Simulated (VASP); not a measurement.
Cu, 1 atom in the cell. It takes space group Fm-3m (No. 225, cubic). The conventional cell has a = 3.629 Å, b = 3.629 Å, c = 3.629 Å, α = 90.00°, β = 90.00°, γ = 90.00°. Cu (site symmetry m-3m) has 12 Cu at 2.57 Å within 3.4 Å. 

| Item | Value |
| --- | --- |
| Program | VASP 6.6.1 |
| Task | single point |
| Functional | PBE |
| Potentials or basis | VASP PAW PBE potentials, release 64 (Cu) |
| Cutoff | 600 eV |
| k mesh | 20 × 20 × 20 |
| Occupations | gaussian, width 0.1 eV |
| Spin | no spin polarisation |
| Dipole correction | no |
| Further INCAR settings | ALGO = Normal; EDIFF = 1e-06; NBANDS = 12 |

Potentials or basis: VASP PAW PBE potentials, release 64 (Cu).

Run with:

```console
$ cat potpaw_PBE.64/Cu/POTCAR > POTCAR
$ mpirun -np 1 vasp_std > vasp.out
```

Hardware: 1 thread of Intel(R) Xeon(R) Processor (Emerald Rapids), on a shared host.

Task: Estimate the wall time of this run.

Result: It took 44 s on 1 thread of Intel(R) Xeon(R) Processor (Emerald Rapids), on a shared host, peak memory 0.17 GiB. Counts: scf iterations 11, k points 256.
